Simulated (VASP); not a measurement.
## MgSe: single point with revPBE

Crystal: MgSe.

```
CELL_PARAMETERS angstrom
0.00000 2.96893 2.96893
2.96893 0.00000 2.96893
2.96893 2.96893 0.00000
ATOMIC_POSITIONS crystal
Mg 0.00000 0.00000 0.00000
Se 0.25000 0.25000 0.25000
```

```json
{
 "Program": "VASP 6.6.1",
 "Task": "single point",
 "Functional": "revPBE",
 "Potentials or basis": "VASP PAW PBE potentials, release 64 (Mg, Se)",
 "Cutoff": "600 eV",
 "k mesh": "3 × 3 × 3",
 "Occupations": "gaussian, width 0.1 eV",
 "Spin": "collinear spin, zero start",
 "Starting moments": "[0.0, 0.0] μB"
}
```

```yaml
Pressure: 3.0 GPa
Band_gap_on_the_k_mesh: 2.80 eV, direct
Net_moment: 0.00 μB per cell
Valence_electrons_inside_the_program's_atomic_spheres: Mg 0.33; Se 3.97
```

Levels at points of the mesh, in eV from the valence-band top:
Spin up:
```
           k point  band 1  band 2  band 3  band 4  band 5  band 6  band 7  band 8  band 9
(0.00, 0.00, 0.00)  -11.57    0.00    0.00    0.00    2.80    7.16    7.16    7.16   10.28
```
Spin down:
```csv
k point,band 1,band 2,band 3,band 4,band 5,band 6,band 7,band 8
"(0.00, 0.00, 0.00)",-11.57,0.00,0.00,0.00,2.80,7.16,7.16,7.16
```

Wall time 17 s on 1 thread of AMD EPYC 7R13 Processor (Zen 3), with other jobs on the host, peak memory 0.2 GiB.

Caveat: the k points lie up to 0.61 Å⁻¹ apart; the PAW data sets were made with another functional, which shifts forces and pressure a little. revPBE gaps usually lie below the measured ones, often by a third to a half.
